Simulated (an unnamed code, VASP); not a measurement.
Two plane-wave programs on C

The input INCAR:

```
SYSTEM = C
PREC = Accurate ; ENCUT = 520
EDIFF = 1E-7 ; ISMEAR = 0
SIGMA = 0.03 ; LREAL = .False.
LASPH = .True. ; NELM = 80
ALGO = Normal ; ISIF = 2
LWAVE = .False. ; LCHARG = .False.
GGA = PS ; IVDW = 12
NBANDS = 11
```

Contents of KPOINTS:

```
regular mesh
0
Gamma
  18 18 18
  0 0 0
```

File POSCAR:

```
C
1.0
    0.0000000000      2.1570891037      3.5804518934
    1.2462202681      0.0000000000      3.5804518934
    1.2462202681      2.1570891037      0.0000000000
C
2
Direct
    0.1667066167      0.8332933833      0.1667066167
    0.8332933833      0.1667066167      0.8332933833
```

Input for the unnamed code:

```yaml
crystal:
  lattice:
    - [0.0, 2.1570891037, 3.5804518934]
    - [1.2462202681, 0.0, 3.5804518934]
    - [1.2462202681, 2.1570891037, 0.0]
  atoms:
    - { symbol: C, position: [0.1667066167, 0.8332933833, 0.1667066167] }
    - { symbol: C, position: [0.8332933833, 0.1667066167, 0.8332933833] }
basis:
  ecutwfc: 520.0
kpoints:
  mp_grid: { grid: [18, 18, 18] }
hamiltonian:
  xc: pbesol
  pseudopotentials: { kind: paw, paw: { folder: soft_1 } }
  dispersion: d3bj
scf:
  occupations: { method: gaussian, width: 0.03 }
output:
  forces: true
  stress: true
  eigenvalues: true
```

Change from the starting cell: volume 9.625 Å^3 an atom, stretch along c over the lengths across it, relative to the relaxed cell 1.0625.

Alike in both runs: task single point; functional PBEsol; dispersion D3(BJ); k mesh 18 × 18 × 18; occupations gaussian, width 0.03 eV; no spin polarisation.

```csv
,VASP,unnamed code
version,VASP 6.6.1,unnamed code
potentials or method,"VASP PAW PBE potentials, release 64 (C)","scalar-relativistic, plane waves, PAW"
plane-wave cutoff (eV),520,520
valence electrons in the cell,8,8
```

VASP gave:

* gap on the k mesh at the Fermi level (eV): 0.05
* least direct gap on the mesh (eV): 0.11
* pressure (GPa): -10.3
* traceless stress, the component that is largest in VASP (GPa): 8.63
* rms of the force components (eV/Å): 0.004

Question: What did the unnamed code give for the same quantities?

Answer: gap on the k mesh at the Fermi level (eV): 0.05; least direct gap on the mesh (eV): 0.11; pressure (GPa): -10.9; traceless stress, the component that is largest in VASP (GPa): 9.35; rms of the force components (eV/Å): 0.004.

VASP's potentials were made for PBE, not for PBEsol, and the unnamed code warns of the same on its side. Atom by atom the forces differ by 0.000 eV/Å (rms over components).

Run times:

- unnamed code: 20 s of wall time on 1 thread of an Arm Neoverse N1, started by `dft run input.yaml --threads 1 --pin off --max-ram 2048MiB --backend cpu --events-out ev --progress --plain --runs-dir out`.

Each time is that of a single run on a host shared with other jobs, which can slow it. A run may also have computed things that aren't shown. The unnamed code was a development build.
